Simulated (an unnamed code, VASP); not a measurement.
**One calculation of Mg2NCl, two programs**

Contents of INCAR:

```
ALGO     = Normal         # electronic algorithm
EDIFF    = 1E-6           # SCF threshold, eV
ENCUT    = 520            # plane-wave cutoff, eV
GGA      = PS             # functional
ISIF     = 2              # what is computed and relaxed
ISMEAR   = 0              # smearing method
LASPH    = T              # aspherical terms in the spheres
LCHARG   = F              # write CHGCAR
LREAL    = F              # projectors in reciprocal space
LWAVE    = F              # write WAVECAR
NBANDS   = 16             # bands
NELM     = 100            # most SCF steps
PREC     = Accurate       # precision mode
SIGMA    = 0.05           # smearing width, eV
```

KPOINTS

```
k-points
0
Gamma
  9 9 9
```

Contents of POSCAR:

```
Mg2NCl
1.0
    1.6606666161      0.9587863178      6.0029770000
   -1.6606666161      0.9587863178      6.0029770000
    0.0000000000     -1.9175726357      6.0029770000
Mg N Cl
2 1 1
Direct
    0.2228150000      0.2228150000      0.2228150000
    0.7771850000      0.7771850000      0.7771850000
    0.5000000000      0.5000000000      0.5000000000
    0.0000000000      0.0000000000      0.0000000000
```

Input for the unnamed code:

```yaml
crystal:
  lattice:
    - [1.6606666161, 0.9587863178, 6.002977]
    - [-1.6606666161, 0.9587863178, 6.002977]
    - [0.0, -1.9175726357, 6.002977]
  atoms:
    - { symbol: Mg, position: [0.222815, 0.222815, 0.222815] }
    - { symbol: Mg, position: [0.777185, 0.777185, 0.777185] }
    - { symbol: "N", position: [0.5, 0.5, 0.5] }
    - { symbol: Cl, position: [0.0, 0.0, 0.0] }
basis:
  ecutwfc: 420
kpoints:
  mp_grid: { grid: [9, 9, 9] }
hamiltonian:
  xc: pbesol
scf:
  occupations: { method: gaussian, width: 0.05 }
output:
  forces: true
  stress: true
  eigenvalues: true
```

Alike in both runs: task single point; functional PBEsol; k mesh 9 × 9 × 9; occupations gaussian, width 0.05 eV; no spin polarisation.

|  | VASP | unnamed code |
| --- | --- | --- |
| version | VASP 6.6.1 | unnamed code |
| potentials or method | VASP PAW PBE potentials, release 64 (Mg, N, Cl) | scalar-relativistic, plane waves, PAW |
| plane-wave cutoff (eV) | 520 | 420 |
| valence electrons in the cell | 16 | 32 |

```tsv
	VASP	unnamed code	unnamed code less VASP
gap on the k mesh at the Fermi level (eV)	2.15	2.18	+0.027
least direct gap on the mesh (eV)	2.15	2.18	+0.027
pressure (GPa)	-2.9	-2.7	+0.23
traceless stress, the component that is largest in VASP (GPa)	0.25	0.32	+0.069
rms of the force components (eV/Å)	0.027	0.009	-0.0186
```

VASP's potentials were made for PBE, not for PBEsol. Atom by atom the forces differ by 0.019 eV/Å (rms over components). VASP's potentials hold 16 valence electrons a cell and the unnamed code's 32, so a difference there can come from the potentials and not from the codes.
